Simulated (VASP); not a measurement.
Write the native input for VASP 6.6.1 that does the following.

```
Task                   : single point
Functional             : PBEsol
Dispersion             : D4
Potentials or basis    : VASP PAW PBE potentials, release 64 (S, Mo_sv)
Cutoff                 : 400 eV
k mesh                 : 12 × 12 × 1
Occupations            : gaussian, width 0.04 eV
Spin                   : no spin polarisation
Dipole correction      : yes
Further INCAR settings : ALGO = Normal; EDIFF = 1e-06; NBANDS = 20; NELMDL = -8
```

The structure of MoS2 (v_hb.a) lies in POSCAR:

```
MoS2
1.0
    3.1854282799      0.0000000000      0.0000000000
   -1.5927141399      2.7586618123      0.0000000000
    0.0000000000      0.0000000000     24.5200000000
S Mo
2 1
Direct
    0.6666666667      0.3333333333      0.3142977778
    0.6666666667      0.3333333333      0.4399372517
    0.3333333333      0.6666666667      0.3771019986
```

One way to write it, as run:

INCAR

```
SYSTEM = MoS2
ALGO     = Normal         ! electronic algorithm
DIPOL    = 0.5 0.5 0.377
EDIFF    = 1E-6           ! SCF threshold, eV
ENCUT    = 400            ! plane-wave cutoff, eV
GGA      = PS             ! functional
GGA_COMPAT= .False.      
IDIPOL   = 3            
ISIF     = 2              ! what is computed and relaxed
ISMEAR   = 0              ! smearing method
IVDW     = 13             ! dispersion correction
LASPH    = .True.         ! aspherical terms in the spheres
LCHARG   = .False.        ! write CHGCAR
LDIPOL   = .True.       
LREAL    = .False.        ! projectors in reciprocal space
LWAVE    = .False.        ! write WAVECAR
NBANDS   = 20             ! bands
NELM     = 120            ! most SCF steps
NELMDL   = -8           
PREC     = Accurate       ! precision mode
SIGMA    = 0.04           ! smearing width, eV
```

KPOINTS

```
k-points
0
Gamma
  12 12 1
  0 0 0
```

Potentials or basis: VASP PAW PBE potentials, release 64 (S, Mo_sv).

Run with:

```console
$ cat potpaw_PBE.64/S/POTCAR potpaw_PBE.64/Mo_sv/POTCAR > POTCAR
$ mpirun -np 1 vasp_std > vasp.out
```

It gave:

- Largest force: 0.015 eV/Å
- Band gap on the k mesh: 1.51 eV, indirect (least direct gap 1.64 eV)
- Dispersion energy per atom: -0.166 eV

Caveat: the PAW data sets were made with another functional, which shifts forces and pressure a little.

Wall time 2.5 min on 1 thread of Intel Xeon 8259CL, with other jobs on the host, peak memory 0.28 GiB.
